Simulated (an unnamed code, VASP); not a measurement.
# As: VASP beside the unnamed code

File INCAR:

```
  PREC = Accurate
  ENCUT = 510
  EDIFF = 1E-6
  ISMEAR = 0
  SIGMA = 0.15
  LREAL = False
  LASPH = True
  NELM = 120
  ALGO = Normal
  ISIF = 2
  LWAVE = False
  LCHARG = False
  GGA = CA
  NBANDS = 22
  GGA_COMPAT = False
```

The input KPOINTS:

```
regular mesh
0
Gamma
  15 15 15
```

Contents of POSCAR:

```
As
1.0
    1.8797494575      1.0852738553      3.4857700000
   -1.8797494575      1.0852738553      3.4857700000
    0.0000000000     -2.1705477106      3.4857700000
As
2
Direct
    0.2275400000      0.2275400000      0.2275400000
    0.7724600000      0.7724600000      0.7724600000
```

Input for the unnamed code:

```yaml
crystal:
  lattice:
    - [1.8797494575, 1.0852738553, 3.48577]
    - [-1.8797494575, 1.0852738553, 3.48577]
    - [0.0, -2.1705477106, 3.48577]
  atoms:
    - { symbol: As, position: [0.22754, 0.22754, 0.22754] }
    - { symbol: As, position: [0.77246, 0.77246, 0.77246] }
basis:
  ecutwfc: 420
kpoints:
  mp_grid: { grid: [15, 15, 15] }
hamiltonian:
  xc: lda
scf:
  occupations: { method: gaussian, width: 0.15 }
output:
  forces: true
  stress: true
  eigenvalues: true
```

Alike in both runs: task single point; functional LDA; k mesh 15 × 15 × 15; occupations gaussian, width 0.15 eV; no spin polarisation.

|  | VASP | unnamed code |
| --- | --- | --- |
| version | VASP 6.6.1 | unnamed code |
| potentials or method | VASP PAW LDA potentials, release 64 (As_d) | scalar-relativistic, plane waves, PAW |
| plane-wave cutoff (eV) | 510 | 420 |
| valence electrons in the cell | 30 | 30 |

```csv
,VASP,unnamed code,unnamed code less VASP
gap on the k mesh at the Fermi level (eV),none,none,-
pressure (GPa),-1.3,-1.5,-0.26
"traceless stress, the component that is largest in VASP (GPa)",-0.63,-0.56,+0.064
rms of the force components (eV/Å),0.058,0.037,-0.0208
```

LDA's correlation is that of Perdew and Zunger in VASP and of Perdew and Wang (1992) in the unnamed code. Atom by atom the forces differ by 0.021 eV/Å (rms over components). A gap of «none» marks a metal or a gap that the smearing closes.

Cost of the runs:

- unnamed code: 6.2 s of wall time on 1 thread (processor not recorded), started by `dft run input.yaml --threads 1 --pin off --max-ram 1228MiB --backend cpu --events-out ev --progress --plain --runs-dir out`.

Each run was timed once on a host shared with other jobs, which can slow it. A run may also have computed things that aren't shown. The unnamed code was a development build.
